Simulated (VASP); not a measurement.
Here is a VASP 6.6.1 calculation.

Contents of INCAR:

```
SYSTEM = GaAs
  PREC = Accurate
  ENCUT = 500
  EDIFF = 1E-6
  ISMEAR = 0
  SIGMA = 0.01
  LREAL = .False.
  LASPH = .True.
  NELM = 120
  ALGO = Normal
  ISIF = 2
  LWAVE = .False.
  LCHARG = .False.
  NBANDS = 16
  GGA_COMPAT = .False.
```

The input KPOINTS:

```
Automatic mesh
0
Gamma
  10 10 10
  0 0 0
```

The input POSCAR:

```
GaAs
1.0
    0.0000000000      2.8012757719      2.8012757719
    2.8012757719      0.0000000000      2.8012757719
    2.8012757719      2.8012757719      0.0000000000
Ga As
1 1
Direct
    0.0000000000      0.0000000000      0.0000000000
    0.2500000000      0.2500000000      0.2500000000
```

Potentials or basis: VASP PAW LDA potentials, release 64 (Ga_d, As).

Command:

```sh
$ cat potpaw_LDA.64/Ga_d/POTCAR potpaw_LDA.64/As/POTCAR > POTCAR
$ mpirun -np 1 vasp_std > vasp.out
```

Q: What does it give for the band gap on the k mesh?

A: 0.54 eV.

Q: Estimate the pressure.

A: 0.3 GPa.

Caveat: semilocal functionals underestimate gaps, and a narrow one can read as zero. A k mesh can miss the band edges.

Run time: the LDA single point behind this (2 atoms in its input) needed 39 s (wall time) on one MPI rank of Intel Xeon (Emerald Rapids). The host was shared with other jobs, which can slow a run.
